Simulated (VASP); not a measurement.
# Sr (Fm-3m) in VASP: further runs

Sr is run at these levels: PBEsol; tasks: single point.

All numbers are computed with VASP 6.6.1; they aren't measurements. Logs are shortened: lines on timing, memory, paths and dates and some standing lists are left out, and cuts for length are marked.

## Step 1: The cell of the first run

It takes space group Fm-3m (No. 225, cubic). The conventional cell has a = 5.207 Å, b = 5.207 Å, c = 5.207 Å, α = 90.00°, β = 90.00°, γ = 90.00°. Sr (site symmetry m-3m) has 12 Sr at 3.68 Å within 4.8 Å.

## Step 2: Single point, PBEsol (35.29 Å³/atom)

Input file INCAR:

```
PREC = Accurate
ENCUT = 500
EDIFF = 1E-6
ISMEAR = -1
SIGMA = 0.05
LREAL = False
LASPH = True
NELM = 120
ALGO = Normal
ISIF = 2
LWAVE = False
LCHARG = False
GGA = PS
NBANDS = 11
GGA_COMPAT = False
```

Input file KPOINTS:

```
Automatic mesh
0
Gamma
  11 11 11
```

Input file POSCAR:

```
Sr
1.0
    0.0000000000      2.6035175856      2.6035175856
    2.6035175856      0.0000000000      2.6035175856
    2.6035175856      2.6035175856      0.0000000000
Sr
1
Direct
    0.0000000000      0.0000000000      0.0000000000
```

Potentials or basis: VASP PAW PBE potentials, release 64 (Sr_sv).

Started as:

```sh
> cat potpaw_PBE.64/Sr_sv/POTCAR > POTCAR
> mpirun -np 1 vasp_std > vasp.out
```

OUTCAR:

```text
PREC = Accurate
   ENCUT = 500
   EDIFF = 1E-6
   ISMEAR = -1
   LREAL = False
   LASPH = True
   NELM = 120
   ISIF = 2
   GGA = PS

 ion  position               nearest neighbor table
   1  0.000  0.000  0.000-

  LATTYP: Found a face centered cubic cell.
 ALAT       =     5.2070351712

  Lattice vectors:

 A1 = (   0.0000000000,   2.6035175856,   2.6035175856)
 A2 = (   2.6035175856,   0.0000000000,   2.6035175856)
 A3 = (   2.6035175856,   2.6035175856,   0.0000000000)

Analysis of symmetry for initial positions (statically):
=====================================================================
 Subroutine PRICEL returns:
 Original cell was already a primitive cell.

 Routine SETGRP: Setting up the symmetry group for a
 face centered cubic supercell.

 Subroutine GETGRP returns: Found 48 space group operations
 (whereof 48 operations were pure point group operations)
 out of a pool of 48 trial point group operations.

The static configuration has the point symmetry O_h .

Analysis of symmetry for dynamics (positions and initial velocities):
=====================================================================
 Subroutine PRICEL returns:
 Original cell was already a primitive cell.

 Routine SETGRP: Setting up the symmetry group for a
 face centered cubic supercell.

 Subroutine GETGRP returns: Found 48 space group operations
 (whereof 48 operations were pure point group operations)
 out of a pool of 48 trial point group operations.

The dynamic configuration has the point symmetry O_h .

 Subroutine INISYM returns: Found 48 space group operations
 (whereof 48 operations are pure point group operations),
 and found     1 'primitive' translations

----------------------------------------------------------------------------------------

                                     Primitive cell

  volume of cell :      35.2949

  direct lattice vectors                    reciprocal lattice vectors
     0.000000000  2.603517586  2.603517586    -0.192047867  0.192047867  0.192047867
     2.603517586  0.000000000  2.603517586     0.192047867 -0.192047867  0.192047867
     2.603517586  2.603517586  0.000000000     0.192047867  0.192047867 -0.192047867

  length of vectors
     3.681929879  3.681929879  3.681929879     0.332636664  0.332636664  0.332636664

[... 79 lines left out ...]
   LREAL  =      F    real-space projection
   EDIFFG = 0.1E-04   stopping-criterion for IOM
   NSW    =      0    number of steps for IOM
   IBRION =     -1    ionic relax: 0-MD 1-quasi-New 2-CG
   NFREE  =      0    steps in history (QN), initial steepest desc. (CG)
   ISIF   =      2    stress and relaxation
   ISYM   =      2    0-nonsym 1-usesym 2-fastsym
   POTIM  = 0.5000    time-step for ionic-motion
   TEBEG  =    0.0;   TEEND  =   0.0 temperature during run
   PSTRESS=    0.0 pullay stress
   NELECT =      10.0000    total number of electrons
   NUPDOWN=      -1.0000    fix difference up-down
   EMIN   =  10.00;   EMAX   =-10.00  energy-range for DOS
   EFERMI =   0.00;   METHOD = LEGACY
   ISMEAR =    -1;   SIGMA  =   0.05  broadening in eV -4-tet -1-fermi 0-gaus
   EFERMI_NEDOS =   21; number of points for ismear=-14 and -15
   IALGO  =     38    algorithm
   IMIX   =      4    mixing-type and parameters
     AMIX     =   0.40;   BMIX     =  1.00
     AMIX_MAG =   1.60;   BMIX_MAG =  1.00
  volume/ion in A,a.u.               =      35.29       238.18
  Fermi-wavevector in a.u.,A,eV,Ry     =   1.075237  2.031904 15.730175  1.156135
  Thomas-Fermi vector in A             =   2.211088
   LORBIT       =      0    0 simple, 1 ext, 2 COOP (PROOUT), +10 PAW based schemes
   GGA     = PS    functional components
   LHFCALC =     F    Hartree Fock is set to
   AEXX    =    0.0000 exact exchange contribution
   IVDW    =     0    specifies the selected vdW correction
   LEPSILON=     F    determine dielectric tensor
   LRPA    =     F    only Hartree local field effects (RPA)
 non-spin polarized calculation
  energy-cutoff  :      500.00
  volume of cell :       35.29
 maximum number of plane-waves:       914
   NGX = 13   NGY = 13   NGZ = 13

 number of electron      10.0000000 magnetization

 Free energy of the ion-electron system (eV)
  ---------------------------------------------------
  ext. energy  EPLUGINS =         0.00000000
  ---------------------------------------------------
  free energy    TOTEN  =        -1.48965362 eV

  energy without entropy =       -1.48193618  energy(sigma->0) =       -1.48579490

 E-fermi :   3.2121     XC(G=0):  -8.9559

 val. band max:        3.1541805906   @ k =  -0.3636   0.2727   0.0000
 cond. band min:       3.2485509636   @ k =  -0.4545   0.4545   0.0909
 fundamental gap:      0.0943703730
 Fermi energy:         3.2121298705

 k-point     1 :       0.0000    0.0000    0.0000
  band No.  band energies     occupation
      1     -32.5489      2.00000
      2     -14.2125      2.00000
      3     -14.2125      2.00000
      4     -14.2125      2.00000
      5      -0.9367      2.00000
      6       6.0370      0.00000
      7       6.0370      0.00000
      8       6.0370      0.00000
      9       8.3927      0.00000
     10       8.3927      0.00000
     11      11.8450      0.00000
[... 309 lines left out ...]
 k-point    24 :      -0.1818    0.1818    0.0000
  band No.  band energies     occupation
      1     -32.4816      2.00000
      2     -14.6975      2.00000
      3     -14.4091      2.00000
      4     -14.2649      2.00000
      5       1.0096      2.00000
      6       4.5078      0.00000
      7       5.5709      0.00000
      8       6.9439      0.00000
      9       7.1114      0.00000
     10       9.5163      0.00000
     11      13.3575      0.00000

 [... further k-points ...]

------------------------ aborting loop because EDIFF is reached ----------------------------------------

  FORCE on cell =-STRESS in cart. coord.  units (eV):
  Direction    XX          YY          ZZ          XY          YZ          ZX
  --------------------------------------------------------------------------------------
  -------------------------------------------------------------------------------------
  Total        1.9280342      1.9280342      1.9280342      0.0000000     -0.0000000     -0.0000000
  in kB       87.5213035     87.5213035     87.5213035      0.0000000     -0.0000000     -0.0000000
  external PRESSURE =      87.5213035 kB  Pullay stress =       0.0000000 kB

 VOLUME and BASIS-vectors are now :
 -----------------------------------------------------------------------------
  energy-cutoff  :      500.00
  volume of cell :       35.29
      direct lattice vectors                 reciprocal lattice vectors
     0.000000000  2.603517586  2.603517586    -0.192047867  0.192047867  0.192047867
     2.603517586  0.000000000  2.603517586     0.192047867 -0.192047867  0.192047867
     2.603517586  2.603517586  0.000000000     0.192047867  0.192047867 -0.192047867

 POSITION                                       TOTAL-FORCE (eV/Angst)
 -----------------------------------------------------------------------------------
      0.00000      0.00000      0.00000         0.000000      0.000000      0.000000
 -----------------------------------------------------------------------------------
    total drift:                               -0.000000     -0.000000     -0.000000

  FREE ENERGIE OF THE ION-ELECTRON SYSTEM (eV)
  ---------------------------------------------------
  free  energy   TOTEN  =        -1.4896536229 eV

  energy  without entropy=       -1.4819361814  energy(sigma->0) =       -1.48579490
```

stdout:

```text
POSCAR found type information on POSCAR Sr
 POSCAR found :  1 types and       1 ions
 scaLAPACK will be used
 -----------------------------------------------------------------------------
|                                                                             |
|                                                                             |
|     You enforced a specific xc type in the INCAR file but a different       |
|     I HOPE YOU KNOW WHAT YOU ARE DOING!                                     |
|                                                                             |
 -----------------------------------------------------------------------------

 LDA part: xc-table for (Slater+PW92), standard interpolation
 POSCAR, INCAR and KPOINTS ok, starting setup
 FFT: planning ... GRIDC
 FFT: planning ... GRID_SOFT
 FFT: planning ... GRID
 WAVECAR not read
 entering main loop
```

Wall time 16 s (1 thread of Intel Xeon (Emerald Rapids), shared host); peak memory 0.17 GiB.

Results:

* Free energy: -1.4897 eV
* Pressure: 8.8 GPa
* Band gap on the k mesh: zero (bands 5 and 6 overlap by 0.18 eV)

Levels at points of the mesh, in eV from the Fermi level:
```tsv
k point	band 2	band 3	band 4	band 5	band 6	band 7	band 8	band 9
(0.00, 0.00, 0.00)	-17.42	-17.42	-17.42	-4.15	2.82	2.82	2.82	5.18
```

Caveat: the cell stands under pressure; the PAW data sets were made with another functional, which shifts forces and pressure a little.

## Step 3: Single point, PBEsol (43.60 Å³/atom)

This run uses another cell than the first one, of 43.60 Å³/atom.

Input file INCAR:

```
SYSTEM = Sr
PREC     = Accurate       ! precision mode
ENCUT    = 500            ! plane-wave cutoff, eV
EDIFF    = 1E-6           ! SCF threshold, eV
ISMEAR   = -1             ! smearing method
SIGMA    = 0.05           ! smearing width, eV
LREAL    = .False.        ! projectors in reciprocal space
LASPH    = .True.         ! aspherical terms in the spheres
NELM     = 120            ! most SCF steps
ALGO     = Normal         ! electronic algorithm
ISIF     = 2              ! what is computed and relaxed
LWAVE    = .False.        ! write WAVECAR
LCHARG   = .False.        ! write CHGCAR
GGA      = PS             ! functional
NBANDS   = 11             ! bands
GGA_COMPAT= .False.
```

Input file KPOINTS:

```
regular mesh
0
Gamma
  11 11 11
  0 0 0
```

Input file POSCAR:

```
Sr
1.0
    0.0000000000      2.7935126345      2.7935126345
    2.7935126345      0.0000000000      2.7935126345
    2.7935126345      2.7935126345      0.0000000000
Sr
1
Direct
    0.0000000000      0.0000000000      0.0000000000
```

Potentials or basis: VASP PAW PBE potentials, release 64 (Sr_sv).

Started as:

```sh
> cat potpaw_PBE.64/Sr_sv/POTCAR > POTCAR
> mpirun -np 1 vasp_std > vasp.out
```

OUTCAR:

```text
SYSTEM = Sr
   PREC = Accurate
   ENCUT = 500
   EDIFF = 1E-6
   ISMEAR = -1
   LREAL = .False.
   LASPH = .True.
   NELM = 120
   ISIF = 2
   GGA = PS

 ion  position               nearest neighbor table
   1  0.000  0.000  0.000-

  LATTYP: Found a face centered cubic cell.
 ALAT       =     5.5870252690

  Lattice vectors:

 A1 = (   0.0000000000,   2.7935126345,   2.7935126345)
 A2 = (   2.7935126345,   0.0000000000,   2.7935126345)
 A3 = (   2.7935126345,   2.7935126345,   0.0000000000)

Analysis of symmetry for initial positions (statically):
=====================================================================
 Subroutine PRICEL returns:
 Original cell was already a primitive cell.

 Routine SETGRP: Setting up the symmetry group for a
 face centered cubic supercell.

 Subroutine GETGRP returns: Found 48 space group operations
 (whereof 48 operations were pure point group operations)
 out of a pool of 48 trial point group operations.

The static configuration has the point symmetry O_h .

Analysis of symmetry for dynamics (positions and initial velocities):
[... 163 lines left out ...]

 k-point     1 :       0.0000    0.0000    0.0000
  band No.  band energies     occupation
      1     -33.7652      2.00000
      2     -15.5931      2.00000
      3     -15.5931      2.00000
      4     -15.5931      2.00000
      5      -1.6434      2.00000
      6       4.9183      0.00000
      7       4.9183      0.00000
      8       4.9183      0.00000
      9       6.8097      0.00000
     10       6.8097      0.00000
     11      10.2006      0.00000
[... 309 lines left out ...]
 k-point    24 :      -0.1818    0.1818    0.0000
  band No.  band energies     occupation
      1     -33.7378      2.00000
      2     -15.8401      2.00000
      3     -15.6947      2.00000
      4     -15.6218      2.00000
      5      -0.0385      2.00000
      6       3.5539      0.00000
      7       4.4986      0.00000
      8       5.6648      0.00000
      9       5.8017      0.00000
     10       7.6761      0.00000
     11      11.0021      0.00000

 [... further k-points ...]

------------------------ aborting loop because EDIFF is reached ----------------------------------------

  FORCE on cell =-STRESS in cart. coord.  units (eV):
  Direction    XX          YY          ZZ          XY          YZ          ZX
  --------------------------------------------------------------------------------------
  -------------------------------------------------------------------------------------
  Total        0.8015317      0.8015317      0.8015317      0.0000000      0.0000000      0.0000000
  in kB       29.4543464     29.4543464     29.4543464      0.0000000      0.0000000      0.0000000
  external PRESSURE =      29.4543464 kB  Pullay stress =       0.0000000 kB

 VOLUME and BASIS-vectors are now :
 -----------------------------------------------------------------------------
  energy-cutoff  :      500.00
  volume of cell :       43.60
      direct lattice vectors                 reciprocal lattice vectors
     0.000000000  2.793512634  2.793512634    -0.178986124  0.178986124  0.178986124
     2.793512634  0.000000000  2.793512634     0.178986124 -0.178986124  0.178986124
     2.793512634  2.793512634  0.000000000     0.178986124  0.178986124 -0.178986124

 POSITION                                       TOTAL-FORCE (eV/Angst)
 -----------------------------------------------------------------------------------
      0.00000      0.00000      0.00000         0.000000     -0.000000      0.000000
 -----------------------------------------------------------------------------------
    total drift:                               -0.000000     -0.000000      0.000000

  FREE ENERGIE OF THE ION-ELECTRON SYSTEM (eV)
  ---------------------------------------------------
  free  energy   TOTEN  =        -1.7782977520 eV

  energy  without entropy=       -1.7736966272  energy(sigma->0) =       -1.77599719
```

OSZICAR:

```text
N       E                     dE             d eps       ncg     rms          rms(c)
DAV:   1     0.332166729271E+02    0.33217E+02   -0.49197E+03  1240   0.791E+02
DAV:   2    -0.428401635093E+00   -0.33645E+02   -0.32920E+02  1466   0.152E+02
DAV:   3    -0.173777498215E+01   -0.13094E+01   -0.12988E+01  1740   0.226E+01
DAV:   4    -0.178945056893E+01   -0.51676E-01   -0.51615E-01  1592   0.407E+00
DAV:   5    -0.179062729313E+01   -0.11767E-02   -0.11767E-02  1735   0.445E-01    0.136E+01
DAV:   6    -0.178292157878E+01    0.77057E-02   -0.54802E-03  1929   0.763E-01    0.782E+00
DAV:   7    -0.177826400630E+01    0.46576E-02   -0.10949E-02  1943   0.101E+00    0.193E-01
DAV:   8    -0.177828229686E+01   -0.18291E-04   -0.21326E-04  1615   0.109E-01    0.445E-02
DAV:   9    -0.177829613624E+01   -0.13839E-04   -0.34624E-05  1839   0.307E-02    0.188E-02
DAV:  10    -0.177829825528E+01   -0.21190E-05   -0.58299E-06  1394   0.204E-02    0.779E-03
DAV:  11    -0.177829775201E+01    0.50328E-06   -0.58173E-07   802   0.651E-03
   1 F= -.17782978E+01 E0= -.17759972E+01  d E =-.460112E-02
```

stdout:

```text
POSCAR found type information on POSCAR Sr
 POSCAR found :  1 types and       1 ions
 scaLAPACK will be used
 -----------------------------------------------------------------------------
|                                                                             |
|                                                                             |
|     You enforced a specific xc type in the INCAR file but a different       |
|     I HOPE YOU KNOW WHAT YOU ARE DOING!                                     |
|                                                                             |
 -----------------------------------------------------------------------------

 LDA part: xc-table for (Slater+PW92), standard interpolation
 POSCAR, INCAR and KPOINTS ok, starting setup
 FFT: planning ... GRIDC
 FFT: planning ... GRID_SOFT
 FFT: planning ... GRID
 WAVECAR not read
 entering main loop
```

Run time: 17 s. Hardware: 1 thread of Intel Xeon 8481C, shared host; peak memory 0.18 GiB.

What came out:

| Property | Result |
| --- | --- |
| Free energy | -1.7783 eV |
| Pressure | 2.9 GPa |

Levels at points of the mesh, in eV from the Fermi level:
| k point | band 1 | band 2 | band 3 | band 4 | band 5 | band 6 | band 7 | band 8 | band 9 | band 10 |
| --- | --- | --- | --- | --- | --- | --- | --- | --- | --- | --- |
| (0.00, 0.00, 0.00) | -36.12 | -17.95 | -17.95 | -17.95 | -4.00 | 2.56 | 2.56 | 2.56 | 4.45 | 4.45 |

Caveat: the PAW data sets were made with another functional, which shifts forces and pressure a little.

## Step 4: Single point, PBEsol

This run uses another cell than the first one, of 23.36 Å³/atom.

Input file INCAR:

```
SYSTEM = Sr
PREC = Accurate ; ENCUT = 500
EDIFF = 1E-6 ; ISMEAR = -4
SIGMA = 0.1 ; LREAL = .False.
LASPH = .True. ; NELM = 120
ALGO = Normal ; ISIF = 2
LWAVE = .False. ; LCHARG = .True.
GGA = PS ; LELF = .True.
LVHAR = .True. ; NBANDS = 11
GGA_COMPAT = .False.
```

Input file KPOINTS:

```
Automatic mesh
0
Gamma
  11 11 11
  0 0 0
```

Input file POSCAR:

```
Sr
1.0
    0.0000000000      2.2687939174      2.2687939174
    2.2687939174      0.0000000000      2.2687939174
    2.2687939174      2.2687939174      0.0000000000
Sr
1
Direct
    0.0000000000      0.0000000000      0.0000000000
```

Started as:

```sh
> cat potpaw_PBE.64/Sr_sv/POTCAR > POTCAR
> mpirun -np 1 vasp_std > vasp.out
```

It used 12 s of CPU time on 1 thread of Intel(R) Xeon(R) Processor (Emerald Rapids) (shared host).

Results (log left out):

| Quantity | Value |
| --- | --- |
| Free energy | -0.1545 eV |
| Pressure | 30.9 GPa |
| Band gap on the k mesh | zero (bands 5 and 6 overlap by 1.46 eV) |

Levels at points of the mesh, in eV from the Fermi level:
```
           k point  band 3  band 4  band 5  band 6  band 7  band 8
(0.00, 0.00, 0.00)  -16.28  -16.28   -3.73    3.33    3.33    3.33
```

Caveat: the cell stands under pressure; the PAW data sets were made with another functional, which shifts forces and pressure a little; tetrahedron occupations give inexact forces and stress in metals.

## Step 5: Overview

| cell | smearing | gap on the mesh (eV) | pressure (GPa) |
| --- | --- | --- | --- |
| a = 3.682 Å, angles 60.0°, 1 atom | fermi-dirac 0.05 eV | none | 8.8 |
| a = 3.951 Å, angles 60.0°, 1 atom | fermi-dirac 0.05 eV | - | 2.9 |
| a = 3.209 Å, angles 60.0°, 1 atom | tetrahedron | none | 30.9 |

Alike in all rows: task single point; level PBEsol; potentials or basis VASP PAW PBE potentials, release 64 (Sr_sv); no spin polarisation; k mesh 11 × 11 × 11; cutoff (eV) 500.

Caveats: the PAW data sets were made with another functional, which shifts forces and pressure a little; the cell stands under pressure (at least some runs); tetrahedron occupations give inexact forces and stress in metals (at least some runs).

Total energies depend on the potentials used, so only differences within one code and one set of settings carry meaning.

The gap in the log of VASP goes by the Fermi energy; the results here count the filled bands.